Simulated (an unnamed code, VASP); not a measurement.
**NaH in VASP and in the unnamed code**

```xyz
2
Lattice="-0.0899 2.3970 2.4809 2.3970 -0.0899 2.4809 2.3071 2.3071 0.0000" Properties=species:S:1:pos:R:3 pbc="T T T"
Na    0.0000    0.0000    0.0000
H     2.3071    2.3071    2.4809
```

Change from the starting cell: engineering shear strain xy -0.0750, normal strain along z +0.0350.

Alike in both runs: task single point; functional r2SCAN; k mesh 8 × 8 × 8; occupations fermi-dirac, width 0.2 eV; no spin polarisation.

```csv
,VASP,unnamed code
version,VASP 6.6.1,unnamed code
potentials or method,"VASP PAW PBE potentials, release 64 (Na_pv, H)","scalar-relativistic, plane waves, PAW"
plane-wave cutoff (eV),520,520
valence electrons in the cell,8,10
```

VASP gave:

| Item | Value |
| --- | --- |
| gap on the k mesh at the Fermi level (eV) | 4.08 |
| least direct gap on the mesh (eV) | 5.12 |
| pressure (GPa) | -1.0 |
| traceless stress, the component that is largest in VASP (GPa) | 1.93 |

Q: What did the unnamed code give for the same quantities?

A: gap on the k mesh at the Fermi level (eV): 4.06; least direct gap on the mesh (eV): 5.12; pressure (GPa): -0.7; traceless stress, the component that is largest in VASP (GPa): 1.87.

VASP's potentials were made for PBE, not for r2SCAN. VASP's potentials hold 8 valence electrons a cell and the unnamed code's 10, so a difference there can come from the potentials and not from the codes.

Time and hardware:

|  | VASP | unnamed code |
| --- | --- | --- |
| wall time | not given | 3.5 s |
| run on | 1 core | 1 thread |
| processor | AMD EPYC 7R13 (Zen 3) | Arm Neoverse V2 |
| launch command | `mpirun -np 1 vasp_std > vasp.out` | `dft run input.yaml --threads 1 --pin off --max-ram 2048MiB --backend cpu --events-out ev --progress --plain --runs-dir out` |

Each run was timed once on a host shared with other jobs, which can slow it. A time includes anything else that the run computed. The unnamed code was a development build. These times show the scale of the cost.
